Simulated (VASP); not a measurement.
A run of VASP 6.6.1 is set up as follows.

The input INCAR:

```
SYSTEM = CoSn
PREC = Accurate
ENCUT = 520
EDIFF = 1E-6
ISMEAR = 0
SIGMA = 0.15
LREAL = .False.
LASPH = .True.
NELM = 80
ALGO = Fast
ISIF = 2
LWAVE = .False.
LCHARG = .False.
GGA = PE
NBANDS = 44
```

The input KPOINTS:

```
regular mesh
0
Gamma
  12 12 12
  0 0 0
```

File POSCAR:

```
CoSn
1.0
    5.2965850066      0.0000000000      0.0000000000
   -2.6482925033      4.5869771690      0.0000000000
    0.0000000000      0.0000000000      4.5687106922
Co Sn
3 3
Direct
    0.0000000000      0.5000000000      0.0000000000
    0.5000000000      0.5000000000      0.0000000000
    0.5000000000      0.0000000000      0.0000000000
    0.6666666667      0.3333333333      0.5000000000
    0.3333333333      0.6666666667      0.5000000000
    0.0000000000      0.0000000000      0.0000000000
```

Potentials or basis: VASP PAW PBE potentials, release 64 (Co, Sn_d).

Launch:

```sh
$ cat potpaw_PBE.64/Co/POTCAR potpaw_PBE.64/Sn_d/POTCAR > POTCAR
$ mpirun -np 1 vasp_std > vasp.out
```

Q: Predict the band gap on the k mesh.

A: Zero (an odd number of electrons rules out a gap without spin polarisation).

Q: What does it give for the pressure?

A: -7.4 GPa.

Stress tensor (GPa, compression positive):
```
 -3.93   0.00   0.00
  0.00  -3.93   0.00
  0.00   0.00 -14.43
```

Caveat: the cell differs from its parent crystal (strain +0.000 along x and y, +0.080 along z); the cell stands under tension; spin-orbit coupling is left out, which moves the levels of the heavy elements; the run has no spin polarisation. Spin polarisation is off, so any magnetic state and its effect on volume and gap are missing.

Time and hardware: the PBE single point behind this (6 atoms in its input) needed 7.8 min of wall time on one MPI rank of AMD EPYC 9R45 (Zen 5). The host was shared, so the time is rough.
